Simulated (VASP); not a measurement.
# AlP in VASP: notebook, part 2 of 2

VASP 6.6.1. Earlier steps stand in the parts before.

## Step 3: Single point, PBE+D3(BJ) (layers slid over each other)

Contents of INCAR:

```
SYSTEM = AlP
PREC = Accurate ; ENCUT = 400
EDIFF = 1E-6 ; ISMEAR = 0
SIGMA = 0.05 ; LREAL = .False.
LASPH = .True. ; NELM = 120
ALGO = Normal ; ISIF = 2
LWAVE = .False. ; LCHARG = .False.
LDIPOL = .True. ; IDIPOL = 3
DIPOL = 0.5 0.5 0.372 ; GGA = PE
IVDW = 12 ; NBANDS = 16
GGA_COMPAT = .False. ; NELMDL = -8
```

Contents of KPOINTS:

```
Automatic mesh
0
Gamma
  9 9 1
  0 0 0
```

Contents of POSCAR:

```
AlP
1.0
    3.9263063743      0.0000000000      0.0000000000
   -1.9631531871      3.4002810632      0.0000000000
    0.0000000000      0.0000000000     17.5175104706
Al P
2 2
Direct
    0.3333333333      0.6666666667      0.2573856167
    0.5000000000      1.3333333333      0.4862283647
    0.6666666667      0.3333333333      0.2568858176
    0.1666666667      1.6666666667      0.4857285657
```

Potentials or basis: VASP PAW PBE potentials, release 64 (Al, P).

Command:

```bash
> cat potpaw_PBE.64/Al/POTCAR potpaw_PBE.64/P/POTCAR > POTCAR
> mpirun -np 1 vasp_std > vasp.out
```

OUTCAR:

```text
SYSTEM = AlP
   PREC = Accurate
   ENCUT = 400
   EDIFF = 1E-6
   ISMEAR = 0
   LREAL = .False.
   LASPH = .True.
   NELM = 120
   ISIF = 2
   GGA = PE
   IVDW = 12
   NELMDL = -8
 IVDW          = 12

 ion  position               nearest neighbor table
   1  0.333  0.667  0.257-   3 2.27   3 2.27   3 2.27
   2  0.500  0.333  0.486-   4 2.27   4 2.27   4 2.27
   3  0.667  0.333  0.257-   1 2.27   1 2.27   1 2.27
   4  0.167  0.667  0.486-   2 2.27   2 2.27   2 2.27

  LATTYP: Found a hexagonal cell.
 ALAT       =     3.9263063743
 C/A-ratio  =     4.4615750277

  Lattice vectors:

 A1 = (   3.9263063743,   0.0000000000,   0.0000000000)
 A2 = (  -1.9631531871,   3.4002810632,   0.0000000000)
 A3 = (   0.0000000000,   0.0000000000,  17.5175104706)

Analysis of symmetry for initial positions (statically):
=====================================================================
 Subroutine PRICEL returns:
 Original cell was already a primitive cell.

 Routine SETGRP: Setting up the symmetry group for a
 hexagonal supercell.

 Subroutine GETGRP returns: Found  1 space group operations
 (whereof  1 operations were pure point group operations)
 out of a pool of 24 trial point group operations.

The static configuration has the point symmetry C_1 .

Analysis of symmetry for dynamics (positions and initial velocities):
=====================================================================
 Subroutine PRICEL returns:
 Original cell was already a primitive cell.

 Routine SETGRP: Setting up the symmetry group for a
 hexagonal supercell.

 Subroutine GETGRP returns: Found  1 space group operations
 (whereof  1 operations were pure point group operations)
 out of a pool of 24 trial point group operations.

The dynamic configuration has the point symmetry C_1 .

 Subroutine INISYM returns: Found  1 space group operations
 (whereof  1 operations are pure point group operations),
 and found     1 'primitive' translations

----------------------------------------------------------------------------------------

                                     Primitive cell

  volume of cell :     233.8683

  direct lattice vectors                    reciprocal lattice vectors
     3.926306374  0.000000000  0.000000000     0.254692300  0.147046668  0.000000000
    -1.963153187  3.400281063  0.000000000     0.000000000  0.294093336  0.000000000
     0.000000000  0.000000000 17.517510471     0.000000000  0.000000000  0.057085737

  length of vectors
     3.926306374  3.926306374 17.517510471     0.294093336  0.294093336  0.057085737

  position of ions in fractional coordinates (direct lattice)
     0.333333333  0.666666667  0.257385617
     0.500000000  0.333333333  0.486228365
     0.666666667  0.333333333  0.256885818
     0.166666667  0.666666667  0.485728566

  ion indices of the primitive-cell ions
   primitive index   ion index
                 1           1
                 2           2
                 3           3
                 4           4

----------------------------------------------------------------------------------------

 KPOINTS: Automatic mesh

[... 46 lines left out ...]
  0.333333  0.111111  0.000000      2.000000
 -0.111111  0.444444  0.000000      2.000000
 [... further k-points ...]
   k-points           NKPTS =     41   k-points in BZ     NKDIM =     41   number of bands    NBANDS=     16
   number of dos      NEDOS =    301   number of ions     NIONS =      4
   total plane-waves  NPLWV =  94080
   dimension x,y,z NGX =    28 NGY =   28 NGZ =  120
   dimension x,y,z NGXF=    56 NGYF=   56 NGZF=  240
   ions per type =               2   2
   NGX,Y,Z   is equivalent  to a cutoff of  11.86, 11.86, 11.39 a.u.
   NGXF,Y,Z  is equivalent  to a cutoff of  23.71, 23.71, 22.78 a.u.
 SYSTEM =  AlP
   PREC   = accura    normal or accurate (medium, high low for compatibility)
   ISTART =      0    job   : 0-new  1-cont  2-samecut
   ICHARG =      2    charge: 1-file 2-atom 10-const
   ISPIN  =      1    spin polarized calculation?
   LNONCOLLINEAR =      F non collinear calculations
   LSORBIT =      F    spin-orbit coupling
   LASPH  =      T    aspherical Exc in radial PAW
   ENCUT  =  400.0 eV  29.40 Ry    5.42 a.u.   6.40  6.40 28.57*2*pi/ulx,y,z
   NELM   =    120;   NELMIN=  2; NELMDL= -8     # of ELM steps
   EDIFF  = 0.1E-05   stopping-criterion for ELM
   LREAL  =      F    real-space projection
   EDIFFG = 0.1E-04   stopping-criterion for IOM
   NSW    =      0    number of steps for IOM
   IBRION =     -1    ionic relax: 0-MD 1-quasi-New 2-CG
   NFREE  =      0    steps in history (QN), initial steepest desc. (CG)
   ISIF   =      2    stress and relaxation
   ISYM   =      2    0-nonsym 1-usesym 2-fastsym
   POTIM  = 0.5000    time-step for ionic-motion
   TEBEG  =    0.0;   TEEND  =   0.0 temperature during run
   PSTRESS=    0.0 pullay stress
   NELECT =      16.0000    total number of electrons
   NUPDOWN=      -1.0000    fix difference up-down
   EMIN   =  10.00;   EMAX   =-10.00  energy-range for DOS
   EFERMI =   0.00;   METHOD = LEGACY
   ISMEAR =     0;   SIGMA  =   0.05  broadening in eV -4-tet -1-fermi 0-gaus
   EFERMI_NEDOS =   21; number of points for ismear=-14 and -15
   IALGO  =     38    algorithm
   IMIX   =      4    mixing-type and parameters
     AMIX     =   0.40;   BMIX     =  1.00
     AMIX_MAG =   1.60;   BMIX_MAG =  1.00
  volume/ion in A,a.u.               =      58.47       394.56
  Fermi-wavevector in a.u.,A,eV,Ry     =   0.669562  1.265289  6.099679  0.448314
  Thomas-Fermi vector in A             =   1.744815
   LORBIT       =      0    0 simple, 1 ext, 2 COOP (PROOUT), +10 PAW based schemes
   GGA     = PE    functional components
   LHFCALC =     F    Hartree Fock is set to
   AEXX    =    0.0000 exact exchange contribution
   IVDW    =    12    specifies the selected vdW correction
   LEPSILON=     F    determine dielectric tensor
   LRPA    =     F    only Hartree local field effects (RPA)
 non-spin polarized calculation
 Gauss-broadening in eV      SIGMA  =   0.05
  energy-cutoff  :      400.00
  volume of cell :      233.87
 maximum number of plane-waves:      4281
 NGX is ok and might be reduce to    28
   NGX = 13   NGY = 13   NGZ = 57

 number of electron      16.0000001 magnetization

 dipolmoment           0.000000      0.000000     -0.003794 electrons x Angstroem

 Free energy of the ion-electron system (eV)
  ---------------------------------------------------
  ext. energy  EPLUGINS =         0.00000000
  ---------------------------------------------------
  free energy    TOTEN  =       -18.72518636 eV

  energy without entropy =      -18.72518636  energy(sigma->0) =      -18.72518636

 E-fermi :  -1.5418     XC(G=0):  -4.1703

 val. band max:       -1.7504313044   @ k =  -0.3333  -0.4444   0.0000
 cond. band min:       0.2496744006   @ k =   0.4444   0.4444   0.0000
 fundamental gap:      2.0001057050
 Fermi energy:        -1.5417924398

 k-point     1 :       0.0000    0.0000    0.0000
  band No.  band energies     occupation
      1     -12.5661      2.00000
      2     -12.4078      2.00000
      3      -4.3563      2.00000
      4      -3.2053      2.00000
      5      -2.8431      2.00000
      6      -2.8275      2.00000
[... 433 lines left out ...]
      3      -6.7256      2.00000
      4      -6.6451      2.00000
      5      -4.2019      2.00000
      6      -4.1090      2.00000
[... 8 lines left out ...]
     15       4.7723      0.00000
     16       5.3447      0.00000

 [... further k-points ...]

------------------------ aborting loop because EDIFF is reached ----------------------------------------

 vacuum level on the upper side and lower side of the slab       (xc-potential included)        -0.134        -0.086

 Edisp (eV)   -0.68533

 E8    (eV) :    -0.2915

  FORCE on cell =-STRESS in cart. coord.  units (eV):
  Direction    XX          YY          ZZ          XY          YZ          ZX
  --------------------------------------------------------------------------------------
  -------------------------------------------------------------------------------------
  Total      -0.02880     0.01063    -0.84741     0.16689     0.05075     0.31659
  in kB      -0.19728     0.07281    -5.80541     1.14330     0.34768     2.16889
  external pressure =       -1.98 kB  Pullay stress =        0.00 kB

 VOLUME and BASIS-vectors are now :
 -----------------------------------------------------------------------------
  energy-cutoff  :      400.00
  volume of cell :      233.87
      direct lattice vectors                 reciprocal lattice vectors
     3.926306374  0.000000000  0.000000000     0.254692300  0.147046668  0.000000000
    -1.963153187  3.400281063  0.000000000     0.000000000  0.294093336  0.000000000
     0.000000000  0.000000000 17.517510471     0.000000000  0.000000000  0.057085737

 POSITION                                       TOTAL-FORCE (eV/Angst)
 -----------------------------------------------------------------------------------
     -0.00000      2.26685      4.50876        -0.009542      0.011232      0.182390
      1.30877      1.13343      8.51751         0.009108     -0.011234     -0.182514
      1.96315      1.13343      4.50000        -0.069487     -0.023842      0.023910
     -0.65438      2.26685      8.50876         0.069921      0.023843     -0.023786
 -----------------------------------------------------------------------------------
    total drift:                               -0.000054     -0.000100     -0.000150

  FREE ENERGIE OF THE ION-ELECTRON SYSTEM (eV)
  ---------------------------------------------------
  free  energy   TOTEN  =       -19.4105135007 eV

  energy  without entropy=      -19.4105135006  energy(sigma->0) =      -19.41051350

 vacuum level on the upper side and lower side of the slab         3.373         3.425
```

OSZICAR:

```text
N       E                     dE             d eps       ncg     rms          rms(c)
DAV:   1     0.584827759602E+02    0.58483E+02   -0.42506E+03  1312   0.577E+02
DAV:   2    -0.128166267026E+02   -0.71299E+02   -0.64246E+02  1856   0.114E+02
DAV:   3    -0.197530783827E+02   -0.69365E+01   -0.68617E+01  1856   0.378E+01
[... 15 lines left out ...]
DAV:  19    -0.187250907282E+02   -0.10589E-03   -0.30365E-06  1848   0.719E-03    0.759E-03
DAV:  20    -0.187251721628E+02   -0.81435E-04   -0.53505E-06  1720   0.719E-03    0.346E-03
DAV:  21    -0.187251831770E+02   -0.11014E-04   -0.51697E-07  1528   0.254E-03    0.173E-03
DAV:  22    -0.187251858444E+02   -0.26674E-05   -0.12969E-07  1408   0.125E-03    0.181E-04
DAV:  23    -0.187251863571E+02   -0.51266E-06   -0.25931E-08  1408   0.595E-04
   1 F= -.19410514E+02 E0= -.19410514E+02  d E =-.196038E-10
```

It took 3 min on 1 thread of Intel Xeon 8481C, shared host; peak memory 0.33 GiB.

What came out:

- Free energy: -19.4105 eV
- Largest force: 0.183 eV/Å
- Band gap on the k mesh: 2.00 eV (least direct gap 2.02 eV)
- Dispersion energy per atom: -0.171 eV

Forces in eV/Å, atoms in the order of the input:
```
Al  -0.010  0.011  0.182
Al   0.009 -0.011 -0.183
P   -0.069 -0.024  0.024
P    0.070  0.024 -0.024
```

Caveat: the cell differs from its parent crystal (layers slid over each other).
